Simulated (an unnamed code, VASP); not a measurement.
TePb in VASP and in the unnamed code

```
CELL_PARAMETERS angstrom
0.00000 3.23516 3.27123
3.23516 0.00000 3.27123
3.23516 3.23516 0.00000
ATOMIC_POSITIONS crystal
Pb 0.00000 0.00000 0.00000
Te 0.50000 0.50000 0.50000
```

Change from the starting cell: epitaxial_xy strain -1.0%.

Alike in both runs: task single point; functional r2SCAN; k mesh 8 × 8 × 8; no spin polarisation.

|  | VASP | unnamed code |
| --- | --- | --- |
| version | VASP 6.6.1 | unnamed code |
| potentials or method | VASP PAW PBE potentials, release 64 (Pb_d, Te) | plane waves, PAW |
| plane-wave cutoff (eV) | 520 | 500 |
| occupations | gaussian, width 0.01 eV | fixed |
| valence electrons in the cell | 20 | 30 |

VASP gave:

```
gap on the k mesh at the Fermi level (eV)                     : 1.05
pressure (GPa)                                                : 0.8
traceless stress, the component that is largest in VASP (GPa) : -0.85
```

**Question.** Which values does the unnamed code return?

**Answer.** gap on the k mesh at the Fermi level (eV): 1.04; pressure (GPa): 0.8; traceless stress, the component that is largest in VASP (GPa): -0.85.

VASP's potentials were made for PBE, not for r2SCAN. VASP's potentials hold 20 valence electrons a cell and the unnamed code's 30, so a difference there can come from the potentials and not from the codes.

Spin-orbit coupling is off throughout.

How long it took:

- unnamed code: 7.4 s of wall time on 2 threads (processor not recorded), started by `dft run input.yaml --threads 2 --pin off --max-ram 2211MiB --backend cpu --events-out ev --progress --plain --runs-dir out`.

Each run was timed once on a host shared with other jobs, which can slow it. A run may also have computed things that aren't shown. The unnamed code was a development build. These times show the scale of the cost.
